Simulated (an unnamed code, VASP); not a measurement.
## Pt in VASP and in the unnamed code

File INCAR:

```
SYSTEM = Pt
  PREC = Accurate
  ENCUT = 520
  EDIFF = 1E-6
  ISMEAR = 0
  SIGMA = 0.15
  LREAL = .False.
  LASPH = .True.
  NELM = 80
  ALGO = Fast
  ISIF = 2
  LWAVE = .False.
  LCHARG = .False.
  GGA = PS
  NBANDS = 17
```

The input KPOINTS:

```
Automatic mesh
0
Gamma
  18 18 10
  0 0 0
```

File POSCAR:

```
Pt
1.0
    2.7606656158      0.0000000000      0.0258122235
   -1.3803328079      2.3908065546     -0.0129061118
    0.0448064529      0.0000000000      4.7921340000
Pt
2
Direct
    0.6666666667      0.3333333333      0.7500000000
    0.3333333333      0.6666666667      0.2500000000
```

Input for the unnamed code:

```yaml
crystal:
  lattice:
    - [2.7606656158, 0.0, 0.0258122235]
    - [-1.3803328079, 2.3908065546, -0.0129061118]
    - [0.0448064529, 0.0, 4.792134]
  atoms:
    - { symbol: Pt, position: [0.6666666667, 0.3333333333, 0.75] }
    - { symbol: Pt, position: [0.3333333333, 0.6666666667, 0.25] }
basis:
  ecutwfc: 420
kpoints:
  mp_grid: { grid: [18, 18, 10] }
hamiltonian:
  xc: pbesol
scf:
  occupations: { method: gaussian, width: 0.15 }
output:
  forces: true
  stress: true
  eigenvalues: true
```

Change from the starting cell: strain +0.0187 x Voigt [0, 0, 0, 0, 1, 0], atoms carried along.

Alike in both runs: task single point; functional PBEsol; k mesh 18 × 18 × 10; occupations gaussian, width 0.15 eV; no spin polarisation.

|  | VASP | unnamed code |
| --- | --- | --- |
| version | VASP 6.6.1 | unnamed code |
| potentials or method | VASP PAW PBE potentials, release 64 (Pt) | scalar-relativistic, plane waves, PAW |
| plane-wave cutoff (eV) | 520 | 420 |
| valence electrons in the cell | 20 | 36 |

```tsv
	VASP	unnamed code	unnamed code less VASP
gap on the k mesh at the Fermi level (eV)	none	none	-
pressure (GPa)	-11.1	-10.8	+0.38
traceless stress, the component that is largest in VASP (GPa)	-0.22	-0.22	+0.001
```

VASP's potentials were made for PBE, not for PBEsol. A gap of «none» marks a metal or a gap that the smearing closes. VASP's potentials hold 20 valence electrons a cell and the unnamed code's 36, so a difference there can come from the potentials and not from the codes.

Spin-orbit coupling is off throughout.

Time and hardware:

|  | VASP | unnamed code |
| --- | --- | --- |
| wall time | not given | 51 s |
| run on | 1 core | 1 thread |
| processor | Intel Xeon 8259CL | Intel Xeon at 2.5 GHz (Skylake/Cascade Lake) |
| launch command | `mpirun -np 1 vasp_std > vasp.out` | `dft run input.yaml --threads 1 --pin off --max-ram 2560MiB --backend cpu --events-out ev --progress --plain --runs-dir out` |

Each run was timed once on a shared host, so it is rough. A time includes anything else that the run computed. The unnamed code was a development build.
